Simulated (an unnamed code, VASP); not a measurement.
# Two plane-wave programs on NaH

```
Na H
1.0
    -0.26967    2.39703    2.52288
     2.39703   -0.26967    2.52288
     2.12737    2.12737    0.00000
Na H
1 1
Direct
  0.00000 0.00000 0.00000
  0.50000 0.50000 0.50000
```

Change from the starting cell: engineering shear strain xy -0.2250, normal strain along z +0.0525.

Alike in both runs: task single point; functional r2SCAN; k mesh 8 × 8 × 8; occupations fermi-dirac, width 0.2 eV; no spin polarisation.

```csv
,VASP,unnamed code
version,VASP 6.6.1,unnamed code
potentials or method,"VASP PAW PBE potentials, release 64 (Na_pv, H)","scalar-relativistic, plane waves, PAW"
plane-wave cutoff (eV),520,520
valence electrons in the cell,8,10
```

```csv
,VASP,unnamed code,unnamed code less VASP
gap on the k mesh at the Fermi level (eV),3.41,3.39,-0.018
least direct gap on the mesh (eV),4.93,4.94,+0.002
pressure (GPa),-1.0,-0.8,+0.19
"traceless stress, the component that is largest in VASP (GPa)",5.95,5.94,-0.009
```

VASP's potentials were made for PBE, not for r2SCAN. VASP's potentials hold 8 valence electrons a cell and the unnamed code's 10, so a difference there can come from the potentials and not from the codes.

Cost of the runs:

- unnamed code: 3.2 s of wall time on 1 thread of an Arm Neoverse V2, started by `dft run input.yaml --threads 1 --pin off --max-ram 2048MiB --backend cpu --events-out ev --progress --plain --runs-dir out`.

Each time is that of a single run on a host shared with other jobs, which can slow it. A time includes anything else that the run computed. The unnamed code was a development build. These times show the scale of the cost.
